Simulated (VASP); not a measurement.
# SnSe2 (P1) in VASP: single point with PBE

Aim: the single point of SnSe2 with PBE.

Everything below comes from runs of VASP 6.6.1. Logs are shortened: lines on timing, memory, paths and dates and some standing lists are left out, and cuts for length are marked.

### 1 The cell of the first run

The typed cell holds 3 atoms: a = 3.811 Å, b = 3.811 Å, c = 6.137 Å, α = 90.00°, β = 90.00°, γ = 120.00°.

### 2 Single point, PBE (atom 2 (Se) moved by (-0.450, -0.450) A along x and y)

INCAR

```
  PREC = Accurate
  ENCUT = 520
  EDIFF = 1E-6
  ISMEAR = 0
  SIGMA = 0.05
  LREAL = False
  LASPH = True
  NELM = 80
  ALGO = Normal
  ISIF = 2
  LWAVE = False
  LCHARG = False
  GGA = PE
  NBANDS = 20
```

KPOINTS

```
Automatic mesh
0
Gamma
  12 12 6
```

POSCAR

```
SnSe2
1.0
    3.8109987816      0.0000000000      0.0000000000
   -1.9054993908      3.3004217586      0.0000000000
    0.0000000000      0.0000000000      6.1370000000
Sn Se
1 2
Direct
    0.0000000000      0.0000000000      0.0000000000
    0.1470809460      0.5303204561      0.2500000000
    0.6666666667      0.3333333333      0.7500000000
```

Potentials or basis: VASP PAW PBE potentials, release 64 (Sn_d, Se).

Command:

```sh
cat potpaw_PBE.64/Sn_d/POTCAR potpaw_PBE.64/Se/POTCAR > POTCAR
mpirun -np 1 vasp_std > vasp.out
```

OUTCAR:

```text
PREC = Accurate
   ENCUT = 520
   EDIFF = 1E-6
   ISMEAR = 0
   LREAL = False
   LASPH = True
   NELM = 80
   ISIF = 2
   GGA = PE

 ion  position               nearest neighbor table
   1  0.000  0.000  0.000-   2 2.37   2 2.62   3 2.68   3 2.68   3 2.68   2 3.21
   2  0.147  0.530  0.250-   1 2.37   1 2.62   1 3.21
   3  0.667  0.333  0.750-   1 2.68   1 2.68   1 2.68

  LATTYP: Found a hexagonal cell.
 ALAT       =     3.8109987816
 C/A-ratio  =     1.6103390087

  Lattice vectors:

 A1 = (   3.8109987816,   0.0000000000,   0.0000000000)
 A2 = (  -1.9054993908,   3.3004217586,   0.0000000000)
 A3 = (   0.0000000000,   0.0000000000,   6.1370000000)

Analysis of symmetry for initial positions (statically):
=====================================================================
 Subroutine PRICEL returns:
 Original cell was already a primitive cell.

 Routine SETGRP: Setting up the symmetry group for a
 hexagonal supercell.

 Subroutine GETGRP returns: Found  1 space group operations
 (whereof  1 operations were pure point group operations)
 out of a pool of 24 trial point group operations.

The static configuration has the point symmetry C_1 .

Analysis of symmetry for dynamics (positions and initial velocities):
=====================================================================
 Subroutine PRICEL returns:
 Original cell was already a primitive cell.

 Routine SETGRP: Setting up the symmetry group for a
 hexagonal supercell.

 Subroutine GETGRP returns: Found  1 space group operations
 (whereof  1 operations were pure point group operations)
 out of a pool of 24 trial point group operations.

The dynamic configuration has the point symmetry C_1 .

 Subroutine INISYM returns: Found  1 space group operations
 (whereof  1 operations are pure point group operations),
 and found     1 'primitive' translations

----------------------------------------------------------------------------------------

                                     Primitive cell

  volume of cell :      77.1906

  direct lattice vectors                    reciprocal lattice vectors
     3.810998782  0.000000000  0.000000000     0.262398405  0.151495789  0.000000000
    -1.905499391  3.300421759  0.000000000     0.000000000  0.302991579  0.000000000
[... 81 lines left out ...]
   ISPIN  =      1    spin polarized calculation?
   LNONCOLLINEAR =      F non collinear calculations
   LSORBIT =      F    spin-orbit coupling
   LASPH  =      T    aspherical Exc in radial PAW
   ENCUT  =  520.0 eV  38.22 Ry    6.18 a.u.   7.09  7.09 11.41*2*pi/ulx,y,z
   NELM   =     80;   NELMIN=  2; NELMDL= -5     # of ELM steps
   EDIFF  = 0.1E-05   stopping-criterion for ELM
   LREAL  =      F    real-space projection
   EDIFFG = 0.1E-04   stopping-criterion for IOM
   NSW    =      0    number of steps for IOM
   IBRION =     -1    ionic relax: 0-MD 1-quasi-New 2-CG
   NFREE  =      0    steps in history (QN), initial steepest desc. (CG)
   ISIF   =      2    stress and relaxation
   ISYM   =      2    0-nonsym 1-usesym 2-fastsym
   POTIM  = 0.5000    time-step for ionic-motion
   TEBEG  =    0.0;   TEEND  =   0.0 temperature during run
   PSTRESS=    0.0 pullay stress
   NELECT =      26.0000    total number of electrons
   NUPDOWN=      -1.0000    fix difference up-down
   EMIN   =  10.00;   EMAX   =-10.00  energy-range for DOS
   EFERMI =   0.00;   METHOD = LEGACY
   ISMEAR =     0;   SIGMA  =   0.05  broadening in eV -4-tet -1-fermi 0-gaus
   EFERMI_NEDOS =   21; number of points for ismear=-14 and -15
   IALGO  =     38    algorithm
   IMIX   =      4    mixing-type and parameters
     AMIX     =   0.40;   BMIX     =  1.00
     AMIX_MAG =   1.60;   BMIX_MAG =  1.00
  volume/ion in A,a.u.               =      25.73       173.64
  Fermi-wavevector in a.u.,A,eV,Ry     =   1.139054  2.152501 17.652812  1.297445
  Thomas-Fermi vector in A             =   2.275758
   LORBIT       =      0    0 simple, 1 ext, 2 COOP (PROOUT), +10 PAW based schemes
   GGA     = PE    functional components
   LHFCALC =     F    Hartree Fock is set to
   AEXX    =    0.0000 exact exchange contribution
   IVDW    =     0    specifies the selected vdW correction
   LEPSILON=     F    determine dielectric tensor
   LRPA    =     F    only Hartree local field effects (RPA)
 non-spin polarized calculation
 Gauss-broadening in eV      SIGMA  =   0.05
  energy-cutoff  :      520.00
  volume of cell :       77.19
 maximum number of plane-waves:      2109
   NGX = 15   NGY = 15   NGZ = 23

 number of electron      26.0000006 magnetization

 Free energy of the ion-electron system (eV)
  ---------------------------------------------------
  ext. energy  EPLUGINS =         0.00000000
  ---------------------------------------------------
  free energy    TOTEN  =       -11.14718670 eV

  energy without entropy =      -11.14702551  energy(sigma->0) =      -11.14710610

 E-fermi :   4.5289     XC(G=0):  -9.4388

 val. band max:        4.4937325259   @ k =   0.0000   0.0000   0.1667
 cond. band min:       4.5514542436   @ k =   0.0000   0.0000   0.0000
 fundamental gap:      0.0577217176
 Fermi energy:         4.5288856637

 k-point     1 :       0.0000    0.0000    0.0000
  band No.  band energies     occupation
      1     -17.2712      2.00000
      2     -17.2090      2.00000
      3     -17.1742      2.00000
      4     -17.1605      2.00000
      5     -17.1542      2.00000
      6      -9.9518      2.00000
[... 541 lines left out ...]
     19      11.8624      0.00000
     20      13.5621      0.00000

 [... further k-points ...]

------------------------ aborting loop because EDIFF is reached ----------------------------------------

  FORCE on cell =-STRESS in cart. coord.  units (eV):
  Direction    XX          YY          ZZ          XY          YZ          ZX
  --------------------------------------------------------------------------------------
  -------------------------------------------------------------------------------------
  Total        2.8235993      4.1255509      6.5812615     -0.6613599      3.0535510      0.8258432
  in kB       58.6069704     85.6304363    136.6014639    -13.7272658     63.3798751     17.1413026
  external PRESSURE =      93.6129569 kB  Pullay stress =       0.0000000 kB

 VOLUME and BASIS-vectors are now :
 -----------------------------------------------------------------------------
  energy-cutoff  :      520.00
  volume of cell :       77.19
      direct lattice vectors                 reciprocal lattice vectors
     3.810998782  0.000000000  0.000000000     0.262398405  0.151495789  0.000000000
    -1.905499391  3.300421759  0.000000000     0.000000000  0.302991579  0.000000000
     0.000000000  0.000000000  6.137000000     0.000000000  0.000000000  0.162946065

 POSITION                                       TOTAL-FORCE (eV/Angst)
 -----------------------------------------------------------------------------------
      0.00000      0.00000      0.00000         0.312230     -1.689386     -1.700958
     -0.45000      1.75028      1.53425         0.289689      1.968129      2.536951
      1.90550      1.10014      4.60275        -0.601919     -0.278743     -0.835992
 -----------------------------------------------------------------------------------
    total drift:                               -0.000018     -0.000066     -0.000059

  FREE ENERGIE OF THE ION-ELECTRON SYSTEM (eV)
  ---------------------------------------------------
  free  energy   TOTEN  =       -11.1471867017 eV

  energy  without entropy=      -11.1470255067  energy(sigma->0) =      -11.14710610
```

It took 6.4 min on 1 thread of Intel Xeon Platinum 8375C at 2.90GHz (Ice Lake), shared host; peak memory 0.69 GiB.

Results:

```
Free energy            : -11.1472 eV
Pressure               : 9.4 GPa
Largest force          : 3.224 eV/Å
Band gap on the k mesh : zero (bands 13 and 14 overlap by 0.11 eV)
```

Forces in eV/Å, atoms in the order of the input:
```
Sn   0.312 -1.689 -1.701
Se   0.290  1.968  2.537
Se  -0.602 -0.279 -0.836
```

Caveat: the cell differs from its parent crystal (atom 2 (Se) moved by (-0.450, -0.450) A along x and y); the stress differs along the axes, from 6 to 14 GPa; semilocal functionals underestimate gaps, and a narrow one can read as zero; spin-orbit coupling is left out, which moves the levels of the heavy elements; forces of over 1 eV/Å act on the atoms, so gaps and moduli don't describe the material at rest.

The gap in the log of VASP goes by the Fermi energy; the results here count the filled bands.